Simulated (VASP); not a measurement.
# SrPd2 (Fd-3m) in VASP: single point with LDA

Aim: the single point of SrPd2 with LDA.

Program: VASP 6.6.1. These are calculated values, not measurements. Logs are shortened: lines on timing, memory, paths and dates and some standing lists are left out, and cuts for length are marked.

### Step 1. The cell of the first run

The structure is cubic, space group Fd-3m (No. 227). Conventional cell: a = 7.703 Å, b = 7.703 Å, c = 7.703 Å, α = 90.00°, β = 90.00°, γ = 90.00°. Within 3.6 Å of Pd (site symmetry -3m) lie 6 Pd at 2.72 Å and 6 Sr at 3.19 Å. Within 4.2 Å of Sr (site symmetry -43m) lie 12 Pd at 3.19 Å and 4 Sr at 3.34 Å.

### Step 2. Single point, LDA

The input, INCAR:

```
PREC     = Accurate       # precision mode
ENCUT    = 500            # plane-wave cutoff, eV
EDIFF    = 1E-6           # SCF threshold, eV
ISMEAR   = -1             # smearing method
SIGMA    = 0.1            # smearing width, eV
LREAL    = F              # projectors in reciprocal space
LASPH    = T              # aspherical terms in the spheres
NELM     = 120            # most SCF steps
ALGO     = Normal         # electronic algorithm
ISIF     = 2              # what is computed and relaxed
LWAVE    = F              # write WAVECAR
LCHARG   = T              # write CHGCAR
LELF     = T              # ELF
LVHAR    = T            
NBANDS   = 39             # bands
GGA_COMPAT= F
```

The input, KPOINTS:

```
Automatic mesh
0
Gamma
  8 8 8
```

The input, POSCAR:

```
SrPd2
1.0
    0.0000000000      3.8512643400      3.8512643400
    3.8512643400      0.0000000000      3.8512643400
    3.8512643400      3.8512643400      0.0000000000
Pd Sr
4 2
Direct
    0.6250000000      0.6250000000      0.6250000000
    0.1250000000      0.6250000000      0.6250000000
    0.6250000000      0.6250000000      0.1250000000
    0.6250000000      0.1250000000      0.6250000000
    0.0000000000      0.0000000000      0.0000000000
    0.2500000000      0.2500000000      0.2500000000
```

Potentials or basis: VASP PAW LDA potentials, release 64 (Pd, Sr_sv).

Command:

```
cat potpaw_LDA.64/Pd/POTCAR potpaw_LDA.64/Sr_sv/POTCAR > POTCAR
mpirun -np 1 vasp_std > vasp.out
```

OUTCAR:

```text
PREC = Accurate
   ENCUT = 500
   EDIFF = 1E-6
   ISMEAR = -1
   LREAL = F
   LASPH = T
   NELM = 120
   ISIF = 2

 ion  position               nearest neighbor table
   1  0.625  0.625  0.625-   2 2.72   3 2.72   4 2.72   3 2.72   4 2.72   2 2.72   6 3.19   5 3.19
                             6 3.19   5 3.19   6 3.19   5 3.19
   2  0.125  0.625  0.625-   1 2.72   3 2.72   4 2.72   1 2.72   3 2.72   4 2.72   5 3.19   6 3.19
                             5 3.19   5 3.19   6 3.19   6 3.19
   3  0.625  0.625  0.125-   1 2.72   1 2.72   2 2.72   4 2.72   4 2.72   2 2.72   6 3.19   5 3.19
                             6 3.19   5 3.19   6 3.19   5 3.19
   4  0.625  0.125  0.625-   1 2.72   3 2.72   1 2.72   2 2.72   3 2.72   2 2.72   5 3.19   6 3.19
                             5 3.19   6 3.19   6 3.19   5 3.19
   5  0.000  0.000  0.000-   1 3.19   3 3.19   4 3.19   1 3.19   2 3.19   3 3.19   1 3.19   2 3.19
                             4 3.19   2 3.19   3 3.19   4 3.19   6 3.34   6 3.34   6 3.34   6 3.34
   6  0.250  0.250  0.250-   2 3.19   3 3.19   4 3.19   1 3.19   2 3.19   4 3.19   1 3.19   2 3.19
                             3 3.19   1 3.19   3 3.19   4 3.19   5 3.34   5 3.34   5 3.34   5 3.34

  LATTYP: Found a face centered cubic cell.
 ALAT       =     7.7025286800

  Lattice vectors:

 A1 = (   0.0000000000,   3.8512643400,   3.8512643400)
 A2 = (   3.8512643400,   0.0000000000,   3.8512643400)
 A3 = (   3.8512643400,   3.8512643400,   0.0000000000)

Analysis of symmetry for initial positions (statically):
=====================================================================
 Subroutine PRICEL returns:
 Original cell was already a primitive cell.

 Routine SETGRP: Setting up the symmetry group for a
 face centered cubic supercell.

 Subroutine GETGRP returns: Found 48 space group operations
 (whereof 24 operations were pure point group operations)
 out of a pool of 48 trial point group operations.

The static configuration has the point symmetry T_d .
 The point group associated with its full space group is O_h .

Analysis of symmetry for dynamics (positions and initial velocities):
=====================================================================
 Subroutine PRICEL returns:
 Original cell was already a primitive cell.

 Routine SETGRP: Setting up the symmetry group for a
 face centered cubic supercell.

 Subroutine GETGRP returns: Found 48 space group operations
 (whereof 24 operations were pure point group operations)
 out of a pool of 48 trial point group operations.

The dynamic configuration has the point symmetry T_d .
 The point group associated with its full space group is O_h .

 Subroutine INISYM returns: Found 48 space group operations
 (whereof 24 operations are pure point group operations),
 and found     1 'primitive' translations

----------------------------------------------------------------------------------------

                                     Primitive cell

  volume of cell :     114.2457

  direct lattice vectors                    reciprocal lattice vectors
     0.000000000  3.851264340  3.851264340    -0.129827495  0.129827495  0.129827495
     3.851264340  0.000000000  3.851264340     0.129827495 -0.129827495  0.129827495
     3.851264340  3.851264340  0.000000000     0.129827495  0.129827495 -0.129827495

  length of vectors
     5.446510262  5.446510262  5.446510262     0.224867817  0.224867817  0.224867817

  position of ions in fractional coordinates (direct lattice)
     0.625000000  0.625000000  0.625000000
     0.125000000  0.625000000  0.625000000
     0.625000000  0.625000000  0.125000000
     0.625000000  0.125000000  0.625000000
     0.000000000  0.000000000  0.000000000
     0.250000000  0.250000000  0.250000000

  ion indices of the primitive-cell ions
   primitive index   ion index
                 1           1
                 2           2
                 3           3
                 4           4
                 5           5
                 6           6

----------------------------------------------------------------------------------------

 KPOINTS: Automatic mesh

Automatic generation of k-mesh.
 Grid dimensions read from file:
 generate k-points for:    8    8    8

 Generating k-lattice:

  Cartesian coordinates                     Fractional coordinates (reciprocal lattice)
    -0.016228437  0.016228437  0.016228437     0.125000000  0.000000000  0.000000000
     0.016228437 -0.016228437  0.016228437     0.000000000  0.125000000  0.000000000
     0.016228437  0.016228437 -0.016228437     0.000000000  0.000000000  0.125000000

  Length of vectors
     0.028108477  0.028108477  0.028108477

  Shift w.r.t. Gamma in fractional coordinates (k-lattice)
     0.000000000  0.000000000  0.000000000

 Subroutine IBZKPT returns following result:
 ===========================================

 Found     29 irreducible k-points:

 Following reciprocal coordinates:
            Coordinates               Weight
  0.000000  0.000000  0.000000      1.000000
  0.125000  0.000000  0.000000      8.000000
  0.250000  0.000000  0.000000      8.000000
  0.375000  0.000000  0.000000      8.000000
  0.500000  0.000000  0.000000      4.000000
  0.125000  0.125000  0.000000      6.000000
[... 16 lines left out ...]
  0.500000  0.250000  0.125000     48.000000
 -0.375000  0.250000  0.125000     24.000000
 [... further k-points ...]
   k-points           NKPTS =     29   k-points in BZ     NKDIM =     29   number of bands    NBANDS=     39
   number of dos      NEDOS =    301   number of ions     NIONS =      6
   total plane-waves  NPLWV =  64000
   dimension x,y,z NGX =    40 NGY =   40 NGZ =   40
   dimension x,y,z NGXF=    80 NGYF=   80 NGZF=   80
   ions per type =               4   2
   NGX,Y,Z   is equivalent  to a cutoff of  12.21, 12.21, 12.21 a.u.
   NGXF,Y,Z  is equivalent  to a cutoff of  24.42, 24.42, 24.42 a.u.
 SYSTEM =  unknown system
   PREC   = accura    normal or accurate (medium, high low for compatibility)
   ISTART =      0    job   : 0-new  1-cont  2-samecut
   ICHARG =      2    charge: 1-file 2-atom 10-const
   ISPIN  =      1    spin polarized calculation?
   LNONCOLLINEAR =      F non collinear calculations
   LSORBIT =      F    spin-orbit coupling
   LASPH  =      T    aspherical Exc in radial PAW
   ENCUT  =  500.0 eV  36.75 Ry    6.06 a.u.   9.93  9.93  9.93*2*pi/ulx,y,z
   NELM   =    120;   NELMIN=  2; NELMDL= -5     # of ELM steps
   EDIFF  = 0.1E-05   stopping-criterion for ELM
   LREAL  =      F    real-space projection
   EDIFFG = 0.1E-04   stopping-criterion for IOM
   NSW    =      0    number of steps for IOM
   IBRION =     -1    ionic relax: 0-MD 1-quasi-New 2-CG
   NFREE  =      0    steps in history (QN), initial steepest desc. (CG)
   ISIF   =      2    stress and relaxation
   ISYM   =      2    0-nonsym 1-usesym 2-fastsym
   POTIM  = 0.5000    time-step for ionic-motion
   TEBEG  =    0.0;   TEEND  =   0.0 temperature during run
   PSTRESS=    0.0 pullay stress
   NELECT =      60.0000    total number of electrons
   NUPDOWN=      -1.0000    fix difference up-down
   EMIN   =  10.00;   EMAX   =-10.00  energy-range for DOS
   EFERMI =   0.00;   METHOD = LEGACY
   ISMEAR =    -1;   SIGMA  =   0.10  broadening in eV -4-tet -1-fermi 0-gaus
   EFERMI_NEDOS =   21; number of points for ismear=-14 and -15
   IALGO  =     38    algorithm
   IMIX   =      4    mixing-type and parameters
     AMIX     =   0.40;   BMIX     =  1.00
     AMIX_MAG =   1.60;   BMIX_MAG =  1.00
  volume/ion in A,a.u.               =      19.04       128.49
  Fermi-wavevector in a.u.,A,eV,Ry     =   1.320825  2.495997 23.736431  1.744578
  Thomas-Fermi vector in A             =   2.450623
   LORBIT       =      0    0 simple, 1 ext, 2 COOP (PROOUT), +10 PAW based schemes
   GGA     = CA    functional components
   LHFCALC =     F    Hartree Fock is set to
   AEXX    =    0.0000 exact exchange contribution
   IVDW    =     0    specifies the selected vdW correction
   LEPSILON=     F    determine dielectric tensor
   LRPA    =     F    only Hartree local field effects (RPA)
 non-spin polarized calculation
  energy-cutoff  :      500.00
  volume of cell :      114.25
 maximum number of plane-waves:      2922
   NGX = 19   NGY = 19   NGZ = 19

 number of electron      60.0000017 magnetization

 Free energy of the ion-electron system (eV)
  ---------------------------------------------------
  ext. energy  EPLUGINS =         0.00000000
  ---------------------------------------------------
  free energy    TOTEN  =       -33.79313037 eV

  energy without entropy =      -33.70168694  energy(sigma->0) =      -33.74740866

 E-fermi :   6.9957     XC(G=0): -11.8455

 val. band max:        6.9911972322   @ k =  -0.3750   0.2500   0.0000
 cond. band min:       7.0377018112   @ k =   0.5000   0.0000   0.0000
 fundamental gap:      0.0465045791
 Fermi energy:         6.9957142747

 k-point     1 :       0.0000    0.0000    0.0000
  band No.  band energies     occupation
      1     -27.9866      2.00000
      2     -27.7768      2.00000
      3     -10.4104      2.00000
      4     -10.4104      2.00000
      5     -10.4104      2.00000
      6      -9.8885      2.00000
[... 31 lines left out ...]
     38      10.1655      0.00000
     39      14.2361      0.00000

 k-point     2 :       0.1250    0.0000    0.0000
  band No.  band energies     occupation
      1     -27.9805      2.00000
      2     -27.7828      2.00000
      3     -10.4185      2.00000
      4     -10.4185      2.00000
      5     -10.4082      2.00000
      6      -9.8965      2.00000
[... 913 lines left out ...]
     38      11.5814      0.00000
     39      12.3982      0.00000

 k-point    24 :      -0.3750    0.2500    0.1250
  band No.  band energies     occupation
      1     -27.9182      2.00000
      2     -27.8452      2.00000
      3     -10.5472      2.00000
      4     -10.4885      2.00000
      5     -10.3055      2.00000
      6     -10.0031      2.00000
[... 31 lines left out ...]
     38      11.0067      0.00000
     39      12.3830      0.00000

 [... further k-points ...]

------------------------ aborting loop because EDIFF is reached ----------------------------------------

  FORCE on cell =-STRESS in cart. coord.  units (eV):
  Direction    XX          YY          ZZ          XY          YZ          ZX
  --------------------------------------------------------------------------------------
  -------------------------------------------------------------------------------------
  Total       -0.2566248     -0.2566248     -0.2566248      0.0000000      0.0000000      0.0000000
  in kB       -3.5988951     -3.5988951     -3.5988951      0.0000000      0.0000000      0.0000000
  external PRESSURE =      -3.5988951 kB  Pullay stress =       0.0000000 kB

 VOLUME and BASIS-vectors are now :
 -----------------------------------------------------------------------------
  energy-cutoff  :      500.00
  volume of cell :      114.25
      direct lattice vectors                 reciprocal lattice vectors
     0.000000000  3.851264340  3.851264340    -0.129827495  0.129827495  0.129827495
     3.851264340  0.000000000  3.851264340     0.129827495 -0.129827495  0.129827495
     3.851264340  3.851264340  0.000000000     0.129827495  0.129827495 -0.129827495

 POSITION                                       TOTAL-FORCE (eV/Angst)
 -----------------------------------------------------------------------------------
      4.81408      4.81408      4.81408        -0.000000     -0.000000     -0.000000
      4.81408      2.88845      2.88845        -0.000000     -0.000000     -0.000000
      2.88845      2.88845      4.81408        -0.000000     -0.000000     -0.000000
      2.88845      4.81408      2.88845        -0.000000     -0.000000     -0.000000
      0.00000      0.00000      0.00000        -0.000000     -0.000000     -0.000000
      1.92563      1.92563      1.92563         0.000000      0.000000      0.000000
 -----------------------------------------------------------------------------------
    total drift:                                0.000000      0.000000      0.000000

  FREE ENERGIE OF THE ION-ELECTRON SYSTEM (eV)
  ---------------------------------------------------
  free  energy   TOTEN  =       -33.7931303743 eV

  energy  without entropy=      -33.7016869398  energy(sigma->0) =      -33.74740866
```

Run time: 1.9 min. Hardware: 1 thread of Intel Xeon (Emerald Rapids), shared host; peak memory 0.26 GiB.

Results:

| Item | Value |
| --- | --- |
| Free energy | -33.7931 eV |
| Pressure | -0.4 GPa |
| Band gap on the k mesh | zero (bands 30 and 31 overlap by 0.78 eV) |

Levels at points of the mesh, in eV from the Fermi level:
| k point | band 27 | band 28 | band 29 | band 30 | band 31 | band 32 | band 33 | band 34 |
| --- | --- | --- | --- | --- | --- | --- | --- | --- |
| (0.00, 0.00, 0.00) | 0.04 | 0.04 | 0.04 | 0.36 | 0.36 | 1.07 | 1.07 | 1.07 |
| (0.50, 0.00, 0.00) | -1.62 | -1.36 | -1.36 | 0.04 | 1.62 | 1.94 | 1.94 | 2.18 |
| (0.50, 0.50, 0.00) | -1.50 | -1.50 | -1.47 | -1.47 | 0.84 | 0.84 | 2.44 | 2.44 |

The gap in the log of VASP goes by the Fermi energy; the results here count the filled bands.